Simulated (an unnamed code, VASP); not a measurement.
# Two plane-wave programs on Al2Ru

```
Al Ru
1.0
    -1.56068    1.56068    4.21155
     1.56068   -1.56068    4.21155
     1.56068    1.56068   -4.21155
Al Ru
2 1
Cartesian
  -0.0057 -0.0026 5.5397
  -0.0057 -0.0026 2.8599
  0.0114 0.0051 0.0236
```

Change from the starting cell: all Al atoms moved 0.04 Å in one direction.

Alike in both runs: task single point; functional PBEsol; k mesh 16 × 16 × 16; occupations gaussian, width 0.15 eV; no spin polarisation.

|  | VASP | unnamed code |
| --- | --- | --- |
| version | VASP 6.6.1 | unnamed code |
| potentials or method | VASP PAW PBE potentials, release 64 (Al, Ru_pv), cutoff 500 eV | scalar-relativistic, plane waves, PAW |
| valence electrons in the cell | 20 | 22 |

```tsv
	VASP	unnamed code	unnamed code less VASP
gap on the k mesh at the Fermi level (eV)	none	none	-
pressure (GPa)	0.2	0.1	-0.10
traceless stress, the component that is largest in VASP (GPa)	0.06	0.06	-0.001
rms of the force components (eV/Å)	0.138	0.136	-0.0013
```

VASP's potentials were made for PBE, not for PBEsol. Atom by atom the forces differ by 0.001 eV/Å (rms over components). A gap of «none» marks a metal or a gap that the smearing closes. VASP's potentials hold 20 valence electrons a cell and the unnamed code's 22, so a difference there can come from the potentials and not from the codes.

Cost of the runs:

|  | VASP | unnamed code |
| --- | --- | --- |
| wall time | not given | 153 s |
| run on | 1 core | 1 thread |
| processor | Intel Xeon 8259CL | Intel Xeon Platinum 8259CL (Skylake/Cascade Lake) |
| launch command | `mpirun -np 1 vasp_std > vasp.out` | `dft run input.yaml --threads 1 --pin off --max-ram 2560MiB --backend cpu --events-out ev --progress --plain --runs-dir out` |

Each run was timed once on a host shared with other jobs, which can slow it. A run may also have computed things that aren't shown. The unnamed code was a development build.
